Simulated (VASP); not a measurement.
## LiRu12 (a cell with a defect): single point with PBE

The system is LiRu12 (a cell with a defect).

```
CELL_PARAMETERS angstrom
5.40000 0.00000 0.00000
-4.05000 7.01481 0.00000
0.00000 0.00000 4.27680
ATOMIC_POSITIONS crystal
Ru 0.98706 0.00883 0.00768
Ru 0.15371 0.23124 0.52773
Ru 0.99750 0.33123 0.03642
Ru 0.18127 0.57770 0.48455
Ru 0.00181 0.69575 0.03149
Ru 0.15417 0.89816 0.51908
Ru 0.48677 0.00842 0.00202
Ru 0.63920 0.21080 0.48969
Ru 0.45942 0.32867 0.03595
Ru 0.64323 0.57536 0.48371
Ru 0.48717 0.67523 0.99270
Ru 0.65372 0.89764 0.51320
Li 0.82033 0.45351 0.76022
```

```
Program                : VASP 6.6.1
Task                   : single point
Functional             : PBE
Potentials or basis    : VASP PAW PBE potentials, release 64 (Ru_pv, Li_sv)
Cutoff                 : 650 eV
k mesh                 : 4 × 3 × 4
Occupations            : gaussian, width 0.15 eV
Spin                   : no spin polarisation
Dipole correction      : no
Further INCAR settings : ALGO = Normal; EDIFF = 1e-06; NBANDS = 98
```

```
Pressure               : 26.9 GPa
Largest force          : 0.026 eV/Å
Band gap on the k mesh : zero (an odd number of electrons rules out a gap without spin polarisation)
```

Forces on the atoms (eV/Å):
```
Ru   0.003  0.000  0.001
Ru  -0.004 -0.008 -0.004
Ru   0.018 -0.009  0.017
Ru   0.014  0.000  0.000
Ru  -0.001  0.026 -0.003
Ru   0.003 -0.015 -0.004
Ru  -0.004  0.005 -0.007
Ru   0.001 -0.014 -0.016
Ru  -0.004  0.003  0.014
Ru  -0.020  0.004 -0.007
Ru  -0.003  0.003  0.006
Ru  -0.006  0.007 -0.005
Li   0.002 -0.003  0.006
```

Stress tensor (GPa, compression positive):
```
26.05  0.26  0.23
 0.26 26.98 -0.42
 0.23 -0.42 27.81
```

Levels at points of the mesh, in eV from the Fermi level:
```tsv
k point	band 83	band 84	band 85	band 86	band 87	band 88
(0.00, 0.00, 0.00)	-0.17	0.11	0.21	0.26	0.33	0.56
(0.50, 0.00, 0.00)	-0.91	-0.84	-0.65	-0.42	-0.27	-0.25
(0.00, 0.00, 0.50)	-0.77	0.04	0.21	0.24	0.39	0.40
(0.50, 0.00, 0.50)	-1.19	-1.12	-0.83	0.10	0.18	0.35
```

Wall time 37 min on 1 thread of Oxide Virtual Turin-like Processor, on a shared host, peak memory 0.54 GiB.

Caveat: the k points lie up to 0.37 Å⁻¹ apart, too coarse for converged energies and pressures of a metal.
